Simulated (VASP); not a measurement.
# CaCdO2 (P4mm) in VASP: single point with PBEsol

Aim: the single point of CaCdO2 with PBEsol.

Everything below comes from runs of VASP 6.6.1. Logs are shortened: lines on timing, memory, paths and dates and some standing lists are left out, and cuts for length are marked.

## (1) The cell of the first run

The structure is tetragonal, space group P4mm (No. 99). The conventional cell has a = 3.344 Å, b = 3.344 Å, c = 9.439 Å, α = 90.00°, β = 90.00°, γ = 90.00°. Within 3.1 Å of Ca (site symmetry 4mm) lie 6 O at 2.33 to 2.39 Å. Ca (site symmetry 4mm) has 6 O at 2.36 to 2.39 Å within 3.1 Å. Within 3.1 Å of O (site symmetry 4mm) lie 1 Cd at 2.33 Å and 5 Ca at 2.36 to 2.39 Å. Within 3.1 Å of O (site symmetry 4mm) lie 5 Ca at 2.36 to 2.39 Å and 1 Cd at 2.39 Å. O (site symmetry 4mm) has 5 Cd at 2.33 to 2.36 Å and 1 Ca at 2.39 Å within 3.1 Å. O (site symmetry 4mm) has 1 Ca at 2.33 Å and 5 Cd at 2.33 to 2.36 Å within 3.1 Å. Within 3.1 Å of Cd (site symmetry 4mm) lie 6 O at 2.33 to 2.39 Å. Within 3.1 Å of Cd (site symmetry 4mm) lie 6 O at 2.33 to 2.36 Å.

## (2) Single point, PBEsol

Input file INCAR:

```
ALGO = Normal
EDIFF = 1E-6
ENCUT = 520
GGA = PS
GGA_COMPAT = False
ISIF = 2
ISMEAR = 0
LASPH = True
LCHARG = True
LELF = True
LREAL = False
LVHAR = True
LWAVE = False
NBANDS = 52
NELM = 120
PREC = Accurate
SIGMA = 0.05
```

Input file KPOINTS:

```
k-points
0
Gamma
  8 8 4
```

Input file POSCAR:

```
CaCdO2
1.0
   -3.3437585113      0.0000000000      0.0000000000
    0.0000000000     -3.3437585113      0.0000000000
    0.0000000000      0.0000000000      9.4388933235
Ca O Cd
2 4 2
Direct
    0.0000000000      0.0000000000      0.0000000000
    0.5000000000      0.5000000000      0.7463581567
    0.5000000000      0.5000000000      0.0000000000
    0.0000000000      0.0000000000      0.7463581567
    0.5000000000      0.5000000000      0.4927163134
    0.0000000000      0.0000000000      0.2463581567
    0.0000000000      0.0000000000      0.4927163134
    0.5000000000      0.5000000000      0.2463581567
```

Potentials or basis: VASP PAW PBE potentials, release 64 (Ca_sv, O, Cd_sv_GW).

Started as:

```
$ cat potpaw_PBE.64/Ca_sv/POTCAR potpaw_PBE.64/O/POTCAR potpaw_PBE.64/Cd_sv_GW/POTCAR > POTCAR
$ mpirun -np 1 vasp_std > vasp.out
```

OUTCAR:

```text
EDIFF = 1E-6
   ENCUT = 520
   GGA = PS
   ISIF = 2
   ISMEAR = 0
   LASPH = True
   LREAL = False
   NELM = 120
   PREC = Accurate

 ion  position               nearest neighbor table
   1  0.000  0.000  0.000-   6 2.33   3 2.36   3 2.36   3 2.36   3 2.36   4 2.39
   2  0.500  0.500  0.746-   4 2.36   4 2.36   4 2.36   4 2.36   5 2.39   3 2.39
   3  0.500  0.500  0.000-   1 2.36   1 2.36   1 2.36   1 2.36   2 2.39
   4  0.000  0.000  0.746-   2 2.36   2 2.36   2 2.36   2 2.36   1 2.39
   5  0.500  0.500  0.493-   2 2.39
   6  0.000  0.000  0.246-   1 2.33
   7  0.000  0.000  0.493-
   8  0.500  0.500  0.246-

  LATTYP: Found a simple tetragonal cell.
 ALAT       =     3.3437585113
 C/A-ratio  =     2.8228394161

  Lattice vectors:

 A1 = (  -3.3437585113,   0.0000000000,   0.0000000000)
 A2 = (   0.0000000000,  -3.3437585113,   0.0000000000)
 A3 = (   0.0000000000,   0.0000000000,   9.4388933235)

Analysis of symmetry for initial positions (statically):
=====================================================================
 Subroutine PRICEL returns:
 Original cell was already a primitive cell.

 Routine SETGRP: Setting up the symmetry group for a
 simple tetragonal supercell.

 Subroutine GETGRP returns: Found  8 space group operations
 (whereof  8 operations were pure point group operations)
 out of a pool of 16 trial point group operations.

The static configuration has the point symmetry C_4v.

Analysis of symmetry for dynamics (positions and initial velocities):
=====================================================================
 Subroutine PRICEL returns:
 Original cell was already a primitive cell.

 Routine SETGRP: Setting up the symmetry group for a
 simple tetragonal supercell.

 Subroutine GETGRP returns: Found  8 space group operations
 (whereof  8 operations were pure point group operations)
 out of a pool of 16 trial point group operations.

The dynamic configuration has the point symmetry C_4v.

 Subroutine INISYM returns: Found  8 space group operations
 (whereof  8 operations are pure point group operations),
 and found     1 'primitive' translations

----------------------------------------------------------------------------------------

                                     Primitive cell

  volume of cell :     105.5336

  direct lattice vectors                    reciprocal lattice vectors
    -3.343758511  0.000000000  0.000000000    -0.299064659  0.000000000  0.000000000
     0.000000000 -3.343758511  0.000000000     0.000000000 -0.299064659  0.000000000
     0.000000000  0.000000000  9.438893324     0.000000000  0.000000000  0.105944624

  length of vectors
     3.343758511  3.343758511  9.438893324     0.299064659  0.299064659  0.105944624

  position of ions in fractional coordinates (direct lattice)
     0.000000000  0.000000000  0.000000000
     0.500000000  0.500000000  0.746358157
     0.500000000  0.500000000  0.000000000
     0.000000000  0.000000000  0.746358157
     0.500000000  0.500000000  0.492716313
     0.000000000  0.000000000  0.246358157
     0.000000000  0.000000000  0.492716313
     0.500000000  0.500000000  0.246358157

  ion indices of the primitive-cell ions
   primitive index   ion index
                 1           1
                 2           2
                 3           3
                 4           4
                 5           5
                 6           6
                 7           7
                 8           8

----------------------------------------------------------------------------------------

 KPOINTS: k-points

Automatic generation of k-mesh.
 Grid dimensions read from file:
 generate k-points for:    8    8    4

 Generating k-lattice:

  Cartesian coordinates                     Fractional coordinates (reciprocal lattice)
    -0.037383082  0.000000000  0.000000000     0.125000000  0.000000000  0.000000000
     0.000000000 -0.037383082  0.000000000     0.000000000  0.125000000  0.000000000
     0.000000000  0.000000000  0.026486156     0.000000000  0.000000000  0.250000000

  Length of vectors
     0.037383082  0.037383082  0.026486156

  Shift w.r.t. Gamma in fractional coordinates (k-lattice)
     0.000000000  0.000000000  0.000000000

 Subroutine IBZKPT returns following result:
 ===========================================

 Found     45 irreducible k-points:

 Following reciprocal coordinates:
            Coordinates               Weight
  0.000000  0.000000  0.000000      1.000000
  0.125000  0.000000  0.000000      4.000000
  0.250000  0.000000  0.000000      4.000000
  0.375000  0.000000  0.000000      4.000000
  0.500000  0.000000  0.000000      2.000000
  0.125000  0.125000  0.000000      4.000000
[... 16 lines left out ...]
  0.375000  0.125000  0.250000     16.000000
  0.500000  0.125000  0.250000      8.000000
 [... further k-points ...]
   k-points           NKPTS =     45   k-points in BZ     NKDIM =     45   number of bands    NBANDS=     52
   number of dos      NEDOS =    301   number of ions     NIONS =      8
   total plane-waves  NPLWV =  54880
   dimension x,y,z NGX =    28 NGY =   28 NGZ =   70
   dimension x,y,z NGXF=    56 NGYF=   56 NGZF=  140
   ions per type =               2   4   2
   NGX,Y,Z   is equivalent  to a cutoff of  13.92, 13.92, 12.33 a.u.
   NGXF,Y,Z  is equivalent  to a cutoff of  27.84, 27.84, 24.66 a.u.
 SYSTEM =  unknown system
   PREC   = accura    normal or accurate (medium, high low for compatibility)
   ISTART =      0    job   : 0-new  1-cont  2-samecut
   ICHARG =      2    charge: 1-file 2-atom 10-const
   ISPIN  =      1    spin polarized calculation?
   LNONCOLLINEAR =      F non collinear calculations
   LSORBIT =      F    spin-orbit coupling
   LASPH  =      T    aspherical Exc in radial PAW
   ENCUT  =  520.0 eV  38.22 Ry    6.18 a.u.   6.22  6.22 17.55*2*pi/ulx,y,z
   NELM   =    120;   NELMIN=  2; NELMDL= -5     # of ELM steps
   EDIFF  = 0.1E-05   stopping-criterion for ELM
   LREAL  =      F    real-space projection
   EDIFFG = 0.1E-04   stopping-criterion for IOM
   NSW    =      0    number of steps for IOM
   IBRION =     -1    ionic relax: 0-MD 1-quasi-New 2-CG
   NFREE  =      0    steps in history (QN), initial steepest desc. (CG)
   ISIF   =      2    stress and relaxation
   ISYM   =      2    0-nonsym 1-usesym 2-fastsym
   POTIM  = 0.5000    time-step for ionic-motion
   TEBEG  =    0.0;   TEEND  =   0.0 temperature during run
   PSTRESS=    0.0 pullay stress
   NELECT =      84.0000    total number of electrons
   NUPDOWN=      -1.0000    fix difference up-down
   EMIN   =  10.00;   EMAX   =-10.00  energy-range for DOS
   EFERMI =   0.00;   METHOD = LEGACY
   ISMEAR =     0;   SIGMA  =   0.05  broadening in eV -4-tet -1-fermi 0-gaus
   EFERMI_NEDOS =   21; number of points for ismear=-14 and -15
   IALGO  =     38    algorithm
   IMIX   =      4    mixing-type and parameters
     AMIX     =   0.40;   BMIX     =  1.00
     AMIX_MAG =   1.60;   BMIX_MAG =  1.00
  volume/ion in A,a.u.               =      13.19        89.02
  Fermi-wavevector in a.u.,A,eV,Ry     =   1.517182  2.867058 31.318444  2.301841
  Thomas-Fermi vector in A             =   2.626472
   LORBIT       =      0    0 simple, 1 ext, 2 COOP (PROOUT), +10 PAW based schemes
   GGA     = PS    functional components
   LHFCALC =     F    Hartree Fock is set to
   AEXX    =    0.0000 exact exchange contribution
   IVDW    =     0    specifies the selected vdW correction
   LEPSILON=     F    determine dielectric tensor
   LRPA    =     F    only Hartree local field effects (RPA)
 non-spin polarized calculation
 Gauss-broadening in eV      SIGMA  =   0.05
  energy-cutoff  :      520.00
  volume of cell :      105.53
 maximum number of plane-waves:      2880
 NGX is ok and might be reduce to    28
   NGX = 13   NGY = 13   NGZ = 35

 number of electron      83.9999991 magnetization

 Free energy of the ion-electron system (eV)
  ---------------------------------------------------
  ext. energy  EPLUGINS =         0.00000000
  ---------------------------------------------------
  free energy    TOTEN  =       -44.13968685 eV

  energy without entropy =      -44.13968685  energy(sigma->0) =      -44.13968685

 E-fermi :   4.2075     XC(G=0): -11.5393

 val. band max:        3.8758307775   @ k =   0.5000   0.0000   0.5000
 cond. band min:       4.9135060662   @ k =   0.0000   0.0000   0.0000
 fundamental gap:      1.0376752887
 Fermi energy:         4.2075216268

 k-point     1 :       0.0000    0.0000    0.0000
  band No.  band energies     occupation
      1     -96.3746      2.00000
      2     -96.3555      2.00000
      3     -57.4966      2.00000
      4     -57.4966      2.00000
      5     -57.4927      2.00000
      6     -57.4814      2.00000
[... 44 lines left out ...]
     51      11.5423      0.00000
     52      12.0918      0.00000

 k-point     2 :       0.1250    0.0000    0.0000
  band No.  band energies     occupation
      1     -96.3745      2.00000
      2     -96.3554      2.00000
      3     -57.4977      2.00000
      4     -57.4963      2.00000
      5     -57.4925      2.00000
      6     -57.4822      2.00000
[... 44 lines left out ...]
     51      11.8001      0.00000
     52      11.9523      0.00000

 k-point     3 :       0.2500    0.0000    0.0000
  band No.  band energies     occupation
      1     -96.3743      2.00000
      2     -96.3552      2.00000
      3     -57.5005      2.00000
      4     -57.4959      2.00000
      5     -57.4923      2.00000
      6     -57.4843      2.00000
[... 44 lines left out ...]
     51      12.0655      0.00000
     52      12.3849      0.00000
[... 1046 lines left out ...]
 k-point    23 :       0.3750    0.1250    0.2500
  band No.  band energies     occupation
      1     -96.3742      2.00000
      2     -96.3551      2.00000
      3     -57.5035      2.00000
      4     -57.4970      2.00000
      5     -57.4930      2.00000
      6     -57.4863      2.00000
[... 44 lines left out ...]
     51      11.6677      0.00000
     52      11.9435      0.00000

 k-point    24 :       0.5000    0.1250    0.2500
  band No.  band energies     occupation
      1     -96.3742      2.00000
      2     -96.3551      2.00000
      3     -57.5047      2.00000
      4     -57.4969      2.00000
      5     -57.4935      2.00000
      6     -57.4868      2.00000
[... 44 lines left out ...]
     51      11.8756      0.00000
     52      11.8847      0.00000

 [... further k-points ...]

------------------------ aborting loop because EDIFF is reached ----------------------------------------

  FORCE on cell =-STRESS in cart. coord.  units (eV):
  Direction    XX          YY          ZZ          XY          YZ          ZX
  --------------------------------------------------------------------------------------
  -------------------------------------------------------------------------------------
  Total       -0.1804271     -0.1804271     -1.0470699      0.0000000      0.0000000     -0.0000000
  in kB       -2.7391854     -2.7391854    -15.8962757      0.0000000      0.0000000     -0.0000000
  external PRESSURE =      -7.1248822 kB  Pullay stress =       0.0000000 kB

 VOLUME and BASIS-vectors are now :
 -----------------------------------------------------------------------------
  energy-cutoff  :      520.00
  volume of cell :      105.53
      direct lattice vectors                 reciprocal lattice vectors
    -3.343758511  0.000000000  0.000000000    -0.299064659  0.000000000  0.000000000
     0.000000000 -3.343758511  0.000000000     0.000000000 -0.299064659  0.000000000
     0.000000000  0.000000000  9.438893324     0.000000000  0.000000000  0.105944624

 POSITION                                       TOTAL-FORCE (eV/Angst)
 -----------------------------------------------------------------------------------
      0.00000      0.00000      0.00000         0.000000      0.000000      0.326898
     -1.67188     -1.67188      7.04480        -0.000000      0.000000     -0.559272
     -1.67188     -1.67188      0.00000         0.000000      0.000000     -0.463135
      0.00000      0.00000      7.04480         0.000000      0.000000      0.278607
     -1.67188     -1.67188      4.65070         0.000000     -0.000000      0.080140
      0.00000      0.00000      2.32535         0.000000      0.000000      0.131991
      0.00000      0.00000      4.65070        -0.000000      0.000000      0.032107
     -1.67188     -1.67188      2.32535         0.000000     -0.000000      0.172664
 -----------------------------------------------------------------------------------
    total drift:                               -0.000000     -0.000000     -0.000344

  FREE ENERGIE OF THE ION-ELECTRON SYSTEM (eV)
  ---------------------------------------------------
  free  energy   TOTEN  =       -44.1396868540 eV

  energy  without entropy=      -44.1396868540  energy(sigma->0) =      -44.13968685
```

It took 10 min on 1 thread of AMD EPYC 7R43 (Zen 3), shared host; peak memory 0.33 GiB.

What came out:

- Free energy: -44.1397 eV
- Pressure: -0.7 GPa
- Largest force: 0.559 eV/Å
- Band gap on the k mesh: 1.04 eV (least direct gap 1.78 eV)

Forces on the atoms (eV/Å):
```
Ca   0.000  0.000  0.327
Ca   0.000  0.000 -0.559
O    0.000  0.000 -0.463
O    0.000  0.000  0.279
O    0.000  0.000  0.080
O    0.000  0.000  0.132
Cd   0.000  0.000  0.032
Cd   0.000  0.000  0.173
```

Caveat: the PAW data sets were made with another functional, which shifts forces and pressure a little. A k mesh can miss the band edges.
